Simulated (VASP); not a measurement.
# WSe2 in VASP: further runs

The runs below take WSe2 through single point, relaxation of cell and atoms, with r2SCAN, PBEsol, LDA.

Program: VASP 6.6.1. These are calculated values, not measurements. Logs are shortened: lines on timing, memory, paths and dates and some standing lists are left out, and cuts for length are marked.

### Step 1. The cell of the first run

The cell holds a slab with vacuum, 3 atoms: a = 3.328 Å, b = 3.328 Å, c = 30.722 Å, α = 90.00°, β = 90.00°, γ = 120.00°.

### Step 2. Single point, r2SCAN

Input file POSCAR:

```
WSe2
1.0
    3.3278589548      0.0000000000      0.0000000000
   -1.6639294774      2.8820103951      0.0000000000
    0.0000000000      0.0000000000     30.7219297216
W Se
1 2
Direct
    0.0000000000      0.0000000000      0.2929503479
    0.3333333333      0.6666666667      0.3473969715
    0.6666666667      0.3333333333      0.2385037243
```

Input file INCAR.step1:

```
SYSTEM = WSe2
PREC = Accurate
ENCUT = 520
ISMEAR = -1
SIGMA = 0.02
LREAL = .False.
LASPH = .True.
NELM = 60
LDIPOL = .True.
IDIPOL = 3
DIPOL = 0.5 0.5 0.293
NBANDS = 20
GGA = PE
ALGO = Normal
EDIFF = 1E-4
LWAVE = .True.
LCHARG = .False.
```

Input file INCAR.step2:

```
SYSTEM = WSe2
PREC = Accurate
ENCUT = 520
EDIFF = 1E-7
ISMEAR = -1
SIGMA = 0.02
LREAL = .False.
LASPH = .True.
NELM = 60
ALGO = Normal
ISIF = 2
LWAVE = .False.
LCHARG = .False.
LDIPOL = .True.
IDIPOL = 3
DIPOL = 0.5 0.5 0.293
METAGGA = R2SCAN
LMIXTAU = .True.
NBANDS = 20
ISTART = 1
```

Input file KPOINTS:

```
Automatic mesh
0
Gamma
  12 12 1
  0 0 0
```

Potentials or basis: VASP PAW PBE potentials, release 64 (W_sv, Se).

The run is started by

```
$ cat potpaw_PBE.64/W_sv/POTCAR potpaw_PBE.64/Se/POTCAR > POTCAR
$ cp INCAR.step1 INCAR
$ mpirun -np 1 vasp_std > vasp.out
$ cp INCAR.step2 INCAR
$ mpirun -np 1 vasp_std > vasp.out
```

OUTCAR:

```text
SYSTEM = WSe2
   PREC = Accurate
   ENCUT = 520
   EDIFF = 1E-7
   ISMEAR = -1
   LREAL = .False.
   LASPH = .True.
   NELM = 60
   ISIF = 2
   METAGGA = R2SCAN
   ISTART = 1

 ion  position               nearest neighbor table
   1  0.000  0.000  0.293-   2 2.55   3 2.55   2 2.55   3 2.55   2 2.55   3 2.55
   2  0.333  0.667  0.347-   1 2.55   1 2.55   1 2.55
   3  0.667  0.333  0.239-   1 2.55   1 2.55   1 2.55

  LATTYP: Found a hexagonal cell.
 ALAT       =     3.3278589548
 C/A-ratio  =     9.2317403288

  Lattice vectors:

 A1 = (   3.3278589548,   0.0000000000,   0.0000000000)
 A2 = (  -1.6639294774,   2.8820103951,   0.0000000000)
 A3 = (   0.0000000000,   0.0000000000,  30.7219297216)

Analysis of symmetry for initial positions (statically):
=====================================================================
 Subroutine PRICEL returns:
 Original cell was already a primitive cell.

 Routine SETGRP: Setting up the symmetry group for a
 hexagonal supercell.

 Subroutine GETGRP returns: Found 12 space group operations
 (whereof  6 operations were pure point group operations)
 out of a pool of 24 trial point group operations.

The static configuration has the point symmetry C_3v.
 The point group associated with its full space group is D_3d.

Analysis of symmetry for dynamics (positions and initial velocities):
=====================================================================
 Subroutine PRICEL returns:
 Original cell was already a primitive cell.

 Routine SETGRP: Setting up the symmetry group for a
 hexagonal supercell.

 Subroutine GETGRP returns: Found 12 space group operations
 (whereof  6 operations were pure point group operations)
 out of a pool of 24 trial point group operations.

The dynamic configuration has the point symmetry C_3v.
 The point group associated with its full space group is D_3d.

 Subroutine INISYM returns: Found 12 space group operations
 (whereof  6 operations are pure point group operations),
 and found     1 'primitive' translations

----------------------------------------------------------------------------------------

                                     Primitive cell

  volume of cell :     294.6517

  direct lattice vectors                    reciprocal lattice vectors
     3.327858955  0.000000000  0.000000000     0.300493505  0.173490006  0.000000000
    -1.663929477  2.882010395  0.000000000     0.000000000  0.346980011  0.000000000
     0.000000000  0.000000000 30.721929722     0.000000000  0.000000000  0.032550039

  length of vectors
     3.327858955  3.327858955 30.721929722     0.346980011  0.346980011  0.032550039

  position of ions in fractional coordinates (direct lattice)
     0.000000000  0.000000000  0.292950348
     0.333333333  0.666666667  0.347396971
     0.666666667  0.333333333  0.238503724

  ion indices of the primitive-cell ions
   primitive index   ion index
                 1           1
                 2           2
                 3           3

----------------------------------------------------------------------------------------

 KPOINTS: Automatic mesh

Automatic generation of k-mesh.
 Grid dimensions read from file:
 generate k-points for:   12   12    1

 Generating k-lattice:

  Cartesian coordinates                     Fractional coordinates (reciprocal lattice)
     0.025041125  0.014457500  0.000000000     0.083333333 -0.000000000  0.000000000
     0.000000000  0.028915001  0.000000000     0.000000000  0.083333333  0.000000000
     0.000000000  0.000000000  0.032550039     0.000000000  0.000000000  1.000000000

  Length of vectors
     0.028915001  0.028915001  0.032550039

  Shift w.r.t. Gamma in fractional coordinates (k-lattice)
     0.000000000  0.000000000  0.000000000

 Subroutine IBZKPT returns following result:
 ===========================================

 Found     19 irreducible k-points:

 Following reciprocal coordinates:
            Coordinates               Weight
  0.000000  0.000000  0.000000      1.000000
  0.083333  0.000000  0.000000      6.000000
  0.166667  0.000000  0.000000      6.000000
  0.250000 -0.000000  0.000000      6.000000
  0.333333 -0.000000  0.000000      6.000000
  0.416667  0.000000  0.000000      6.000000
[... 11 lines left out ...]
  0.333333  0.250000  0.000000     12.000000
  0.333333  0.333333  0.000000      2.000000
   k-points           NKPTS =     19   k-points in BZ     NKDIM =     19   number of bands    NBANDS=     20
   number of dos      NEDOS =    301   number of ions     NIONS =      3
   total plane-waves  NPLWV = 188160
   dimension x,y,z NGX =    28 NGY =   28 NGZ =  240
   dimension x,y,z NGXF=    56 NGYF=   56 NGZF=  480
   ions per type =               1   2
   NGX,Y,Z   is equivalent  to a cutoff of  13.99, 13.99, 12.99 a.u.
   NGXF,Y,Z  is equivalent  to a cutoff of  27.98, 27.98, 25.97 a.u.
 SYSTEM =  WSe2
   PREC   = accura    normal or accurate (medium, high low for compatibility)
   ISTART =      1    job   : 0-new  1-cont  2-samecut
   ICHARG =      0    charge: 1-file 2-atom 10-const
   ISPIN  =      1    spin polarized calculation?
   LNONCOLLINEAR =      F non collinear calculations
   LSORBIT =      F    spin-orbit coupling
   LASPH  =      T    aspherical Exc in radial PAW
   ENCUT  =  520.0 eV  38.22 Ry    6.18 a.u.   6.19  6.19 57.12*2*pi/ulx,y,z
   NELM   =     60;   NELMIN=  2; NELMDL=  0     # of ELM steps
   EDIFF  = 0.1E-06   stopping-criterion for ELM
   LREAL  =      F    real-space projection
   EDIFFG = 0.1E-05   stopping-criterion for IOM
   NSW    =      0    number of steps for IOM
   IBRION =     -1    ionic relax: 0-MD 1-quasi-New 2-CG
   NFREE  =      0    steps in history (QN), initial steepest desc. (CG)
   ISIF   =      2    stress and relaxation
   ISYM   =      2    0-nonsym 1-usesym 2-fastsym
   POTIM  = 0.5000    time-step for ionic-motion
   TEBEG  =    0.0;   TEEND  =   0.0 temperature during run
   PSTRESS=    0.0 pullay stress
   NELECT =      26.0000    total number of electrons
   NUPDOWN=      -1.0000    fix difference up-down
   EMIN   =  10.00;   EMAX   =-10.00  energy-range for DOS
   EFERMI =   0.00;   METHOD = LEGACY
   ISMEAR =    -1;   SIGMA  =   0.02  broadening in eV -4-tet -1-fermi 0-gaus
   EFERMI_NEDOS =   21; number of points for ismear=-14 and -15
   IALGO  =     38    algorithm
   IMIX   =      4    mixing-type and parameters
     AMIX     =   0.40;   BMIX     =  1.00
     AMIX_MAG =   1.60;   BMIX_MAG =  1.00
  volume/ion in A,a.u.               =      98.22       662.80
  Fermi-wavevector in a.u.,A,eV,Ry     =   0.728836  1.377300  7.227435  0.531201
  Thomas-Fermi vector in A             =   1.820408
   LORBIT       =      0    0 simple, 1 ext, 2 COOP (PROOUT), +10 PAW based schemes
   METAGGA = R2SCAN    functional components
   LHFCALC =     F    Hartree Fock is set to
   AEXX    =    0.0000 exact exchange contribution
   IVDW    =     0    specifies the selected vdW correction
   LEPSILON=     F    determine dielectric tensor
   LRPA    =     F    only Hartree local field effects (RPA)
 non-spin polarized calculation
  energy-cutoff  :      520.00
  volume of cell :      294.65
 maximum number of plane-waves:      7987
 NGX is ok and might be reduce to    28
   NGX = 13   NGY = 13   NGZ =115

 number of electron      25.9999999 magnetization

 dipolmoment           0.000000      0.000000      0.000001 electrons x Angstroem

 Free energy of the ion-electron system (eV)
  ---------------------------------------------------
  ext. energy  EPLUGINS =         0.00000000
  ---------------------------------------------------
  free energy    TOTEN  =       -80.88302900 eV

  energy without entropy =      -80.88155286  energy(sigma->0) =      -80.88229093

 E-fermi :  -2.1271     XC(G=0):  -2.6215

 val. band max:       -2.1678730918   @ k =   0.2500   0.2500   0.0000
 cond. band min:      -2.0731510384   @ k =   0.1667   0.1667   0.0000
 fundamental gap:      0.0947220533
 Fermi energy:        -2.1270786233

 k-point     1 :       0.0000    0.0000    0.0000
  band No.  band energies     occupation
      1     -79.0732      2.00000
      2     -42.6075      2.00000
      3     -42.6075      2.00000
      4     -42.5491      2.00000
      5     -18.3246      2.00000
      6     -17.0953      2.00000
[... 12 lines left out ...]
     19       2.2341      0.00000
     20       2.4050      0.00000

 k-point     2 :       0.0833    0.0000    0.0000
  band No.  band energies     occupation
      1     -79.0725      2.00000
      2     -42.6224      2.00000
      3     -42.6110      2.00000
      4     -42.5462      2.00000
      5     -18.2144      2.00000
      6     -17.0517      2.00000
[... 12 lines left out ...]
     19       2.3796      0.00000
     20       2.5447      0.00000

 k-point     3 :       0.1667    0.0000    0.0000
  band No.  band energies     occupation
      1     -79.0707      2.00000
      2     -42.6630      2.00000
      3     -42.6206      2.00000
      4     -42.5382      2.00000
      5     -17.8981      2.00000
      6     -16.9277      2.00000
[... 12 lines left out ...]
     19       2.7859      0.00000
     20       2.9405      0.00000

 k-point     4 :       0.2500   -0.0000    0.0000
  band No.  band energies     occupation
      1     -79.0682      2.00000
      2     -42.7179      2.00000
      3     -42.6337      2.00000
      4     -42.5272      2.00000
      5     -17.4257      2.00000
      6     -16.7392      2.00000
[... 314 lines left out ...]
 k-point    18 :       0.3333    0.2500    0.0000
  band No.  band energies     occupation
      1     -79.0623      2.00000
      2     -42.7869      2.00000
      3     -42.7244      2.00000
      4     -42.5013      2.00000
      5     -16.1787      2.00000
      6     -16.0095      2.00000
[... 12 lines left out ...]
     19       4.7656      0.00000
     20       5.5386      0.00000

 k-point    19 :       0.3333    0.3333    0.0000
  band No.  band energies     occupation
      1     -79.0619      2.00000
      2     -42.7602      2.00000
      3     -42.7602      2.00000
      4     -42.4998      2.00000
      5     -16.0301      2.00000
      6     -16.0301      2.00000
[... 12 lines left out ...]
     19       5.6805      0.00000
     20       5.6806      0.00000

------------------------ aborting loop because EDIFF is reached ----------------------------------------

 vacuum level on the upper side and lower side of the slab       (xc-potential included)        -0.002        -0.003

  FORCE on cell =-STRESS in cart. coord.  units (eV):
  Direction    XX          YY          ZZ          XY          YZ          ZX
  --------------------------------------------------------------------------------------
  -------------------------------------------------------------------------------------
  Total        0.0933115      0.0933115      0.1020707      0.0000000      0.0000000      0.0000000
  in kB        0.5073842      0.5073842      0.5550125      0.0000000      0.0000000      0.0000000
  external PRESSURE =       0.5232603 kB  Pullay stress =       0.0000000 kB

 VOLUME and BASIS-vectors are now :
 -----------------------------------------------------------------------------
  energy-cutoff  :      520.00
  volume of cell :      294.65
      direct lattice vectors                 reciprocal lattice vectors
     3.327858955  0.000000000  0.000000000     0.300493505  0.173490006  0.000000000
    -1.663929477  2.882010395  0.000000000     0.000000000  0.346980011  0.000000000
     0.000000000  0.000000000 30.721929722     0.000000000  0.000000000  0.032550039

 POSITION                                       TOTAL-FORCE (eV/Angst)
 -----------------------------------------------------------------------------------
      0.00000      0.00000      9.00000        -0.000000      0.000000      0.000000
     -0.00000      1.92134     10.67271        -0.000000      0.000000      0.034668
      1.66393      0.96067      7.32729         0.000000     -0.000000     -0.034668
 -----------------------------------------------------------------------------------
    total drift:                                0.000000     -0.000000      0.000070

  FREE ENERGIE OF THE ION-ELECTRON SYSTEM (eV)
  ---------------------------------------------------
  free  energy   TOTEN  =       -80.8830289994 eV

  energy  without entropy=      -80.8815528594  energy(sigma->0) =      -80.88229093

 vacuum level on the upper side and lower side of the slab         2.295         2.294
```

Wall time 7.6 min (1 thread of Intel Xeon 6975P-C (Granite Rapids), shared host); peak memory 0.54 GiB.

What came out:

```yaml
Free_energy: -80.8830 eV
Largest_force: 0.035 eV/Å
Band_gap_on_the_k_mesh: zero (bands 13 and 14 overlap by 0.64 eV)
```

Forces on the atoms (eV/Å):
```
W    0.000  0.000  0.000
Se   0.000  0.000  0.035
Se   0.000  0.000 -0.035
```

Caveat: the PAW data sets were made with another functional, which shifts forces and pressure a little; spin-orbit coupling is left out, which moves the levels of the heavy elements.

### Step 3. Relaxation of cell and atoms, PBEsol

This run uses another cell than the first one.

Input file INCAR:

```
SYSTEM = WSe2
ALGO     = Normal         ! electronic algorithm
DIPOL    = 0.5 0.5 0.293
EDIFF    = 1E-6           ! SCF threshold, eV
EDIFFG   = -0.005         ! ionic threshold
ENCUT    = 600            ! plane-wave cutoff, eV
GGA      = PS             ! functional
IBRION   = 2              ! ionic algorithm
IDIPOL   = 3            
ISIF     = 3              ! what is computed and relaxed
ISMEAR   = -1             ! smearing method
LASPH    = .TRUE.         ! aspherical terms in the spheres
LCHARG   = .FALSE.        ! write CHGCAR
LDIPOL   = .TRUE.       
LREAL    = .FALSE.        ! projectors in reciprocal space
LWAVE    = .FALSE.        ! write WAVECAR
NELM     = 60             ! most SCF steps
NSW      = 80             ! ionic steps
PREC     = Accurate       ! precision mode
SIGMA    = 0.02           ! smearing width, eV
```

Input file KPOINTS:

```
k-points
0
G
  12 12 1
  0 0 0
```

Input file POSCAR:

```
WSe2
1.0
    3.2905584368      0.0000000000      0.0000000000
   -1.6452792184      2.8497071989      0.0000000000
    0.0000000000      0.0000000000     30.7219297216
W Se
1 2
Direct
    0.0000000000      0.0000000000      0.2929503479
    0.3333333333      0.6666666667      0.3490340136
    0.6666666667      0.3333333333      0.2368666822
```

Potentials or basis: VASP PAW PBE potentials, release 64 (W_sv, Se).

The run is started by

```
$ cat potpaw_PBE.64/W_sv/POTCAR potpaw_PBE.64/Se/POTCAR > POTCAR
$ mpirun -np 1 vasp_std > vasp.out
```

Wall time 7.6 min (1 thread of Intel Xeon 6975P-C (Granite Rapids), shared host); peak memory 0.53 GiB.

It converged, with:

| Quantity | Value |
| --- | --- |
| Free energy | -22.4622 eV |
| Relaxed cell | a = 3.226 Å, b = 3.226 Å, c = 30.831 Å, α = 90.00°, β = 90.00°, γ = 120.00° |
| Space group after relaxing (to 0.1 Å) | P-3m1 (No. 164) |
| Energy gained by relaxing | 10.6 meV/atom |
| Ionic steps | 5 |
| Band gap on the k mesh | zero (bands 13 and 14 overlap by 0.34 eV) |

Step by step:
| step | energy change (eV) | largest force (eV/Å) | pressure (GPa) | volume (Å³) |
| --- | --- | --- | --- | --- |
| 1 | 0.0000 | 0.3297 | -0.84 | 288.08 |
| 2 | 0.0518 | 1.1716 | 1.74 | 267.47 |
| 3 | -0.0236 | 0.1713 | -0.01 | 280.44 |
| 4 | -0.0307 | 0.0605 | -0.01 | 278.74 |
| 5 | -0.0317 | 0.0006 | 0.00 | 277.88 |

Final structure:
```yaml
crystal:
  lattice:
    - [3.22601, 0.00000, 0.00000]
    - [-1.61301, 2.79381, 0.00000]
    - [0.00000, 0.00000, 30.83144]
  atoms:
    - { symbol: W, position: [0.00000, 0.00000, 0.29295] }
    - { symbol: Se, position: [0.33333, 0.66667, 0.34915] }
    - { symbol: Se, position: [0.66667, 0.33333, 0.23675] }
```

Levels at points of the mesh, in eV from the Fermi level:
```csv
k point,band 11,band 12,band 13,band 14,band 15,band 16
"(0.00, 0.00, 0.00)",-1.51,-0.61,-0.61,0.49,0.49,3.59
"(0.50, 0.00, 0.00)",-3.10,-2.46,-1.31,1.76,1.97,3.62
```

Caveat: the PAW data sets were made with another functional, which shifts forces and pressure a little; spin-orbit coupling is left out, which moves the levels of the heavy elements.

### Step 4. Relaxation of cell and atoms, LDA

This run uses another cell than the first one.

Input file INCAR:

```
PREC = Accurate
ENCUT = 600
EDIFF = 1E-6
ISMEAR = -1
SIGMA = 0.02
LREAL = F
LASPH = T
NELM = 80
ALGO = Normal
ISIF = 3
LWAVE = F
LCHARG = F
LDIPOL = T
IDIPOL = 3
DIPOL = 0.5 0.5 0.293
GGA = CA
IBRION = 2
NSW = 80
EDIFFG = -0.005
```

Input file KPOINTS:

```
regular mesh
0
Gamma
  12 12 1
```

POSCAR is that of step 3.

Potentials or basis: VASP PAW LDA potentials, release 64 (W_sv, Se).

The run is started by

```
$ cat potpaw_LDA.64/W_sv/POTCAR potpaw_LDA.64/Se/POTCAR > POTCAR
$ mpirun -np 1 vasp_std > vasp.out
```

It took 7.8 min on 1 thread of Intel Xeon 6975P-C (Granite Rapids), shared host; peak memory 0.43 GiB.

Results (log left out):

```
Free energy                           : -23.3550 eV
Relaxed cell                          : a = 3.201 Å, b = 3.201 Å, c = 30.776 Å, α = 90.00°, β = 90.00°, γ = 120.00°
Space group after relaxing (to 0.1 Å) : P-3m1 (No. 164)
Energy gained by relaxing             : 23.0 meV/atom
Ionic steps                           : 7
Largest force after relaxing          : 0.003 eV/Å
Band gap on the k mesh                : zero (bands 13 and 14 overlap by 0.33 eV)
```

Forces on the atoms (eV/Å):
```
W    0.000  0.000  0.000
Se   0.000  0.000  0.003
Se   0.000  0.000 -0.003
```

Step by step:
```tsv
step	energy change (eV)	largest force (eV/Å)	pressure (GPa)	volume (Å³)
1	0.0000	0.5666	-1.32	288.08
2	0.1568	2.0047	3.15	256.43
3	-0.0556	0.2028	-0.06	276.77
4	-0.0557	0.2198	-0.03	276.54
5	-0.0676	0.0802	-0.01	274.28
6	-0.0691	0.0076	0.01	273.21
7	-0.0691	0.0035	0.01	273.14
```

Final structure:
```yaml
crystal:
  lattice:
    - [3.20125, 0.00000, 0.00000]
    - [-1.60062, 2.77236, 0.00000]
    - [0.00000, 0.00000, 30.77634]
  atoms:
    - { symbol: W, position: [0.00000, 0.00000, 0.29295] }
    - { symbol: Se, position: [0.33333, 0.66667, 0.34912] }
    - { symbol: Se, position: [0.66667, 0.33333, 0.23678] }
```

Levels at points of the mesh, in eV from the Fermi level:
| k point | band 11 | band 12 | band 13 | band 14 | band 15 | band 16 |
| --- | --- | --- | --- | --- | --- | --- |
| (0.00, 0.00, 0.00) | -1.58 | -0.61 | -0.61 | 0.58 | 0.58 | 3.68 |
| (0.50, 0.00, 0.00) | -3.05 | -2.50 | -1.25 | 1.83 | 1.98 | 3.69 |

Caveat: spin-orbit coupling is left out, which moves the levels of the heavy elements.

### Step 5. Summary

```tsv
task	level	potentials or basis	cell	cutoff (eV)	gap on the mesh (eV)	relaxed volume (Å³/atom)
single point	r2SCAN	VASP PAW PBE potentials, release 64 (W_sv, Se)	a = 3.328, b = 3.328, c = 30.722 Å, angles 90.0, 90.0, 120.0°, 3 atoms, atomic positions A	520	none	-
relaxation of cell and atoms	PBEsol	VASP PAW PBE potentials, release 64 (W_sv, Se)	relaxed from a = 3.291, b = 3.291, c = 30.722 Å, angles 90.0, 90.0, 120.0°, 3 atoms, atomic positions B	600	none	92.63
relaxation of cell and atoms	LDA	VASP PAW LDA potentials, release 64 (W_sv, Se)	relaxed from a = 3.291, b = 3.291, c = 30.722 Å, angles 90.0, 90.0, 120.0°, 3 atoms, atomic positions B	600	none	91.05
```

Alike in all rows: no spin polarisation; k mesh 12 × 12 × 1; smearing fermi-dirac 0.02 eV.

Caveats: spin-orbit coupling is left out, which moves the levels of the heavy elements; the PAW data sets were made with another functional, which shifts forces and pressure a little (at least some runs).

Total energies depend on the potentials used, so only differences within one code and one set of settings carry meaning.
